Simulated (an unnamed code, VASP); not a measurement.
**Two plane-wave programs on Cu**

```
Cu
1.0
     2.48106    0.00000    0.00000
    -1.24053    2.14866    0.00000
     0.00000    0.00000    8.15450
Cu
4
Direct
  0.00000 0.00000 0.00000
  0.33333 0.66667 0.25000
  0.00000 0.00000 0.50000
  0.66667 0.33333 0.75000
```

Alike in both runs: functional LDA; k mesh 11 × 11 × 3; no spin polarisation.

The unnamed code relaxed the structure, and its values are those at the end. VASP's run is a single point on that final structure, the one shown.

```csv
,VASP,unnamed code
version,VASP 6.6.1,unnamed code
potentials or method,"VASP PAW LDA potentials, release 64 (Cu_sv_GW), cutoff 820 eV","plane waves, PAW"
occupations,"methfessel-paxton of order 1, width 0.1 eV",methfessel-paxton of order 1
valence electrons in the cell,76,76
```

VASP gave:

| Item | Value |
| --- | --- |
| pressure (GPa) | -1.0 |

Problem. Estimate the unnamed code's values.

Solution. Pressure (GPa): 0.0.

LDA's correlation is that of Perdew and Zunger in VASP and of Perdew and Wang (1992) in the unnamed code.
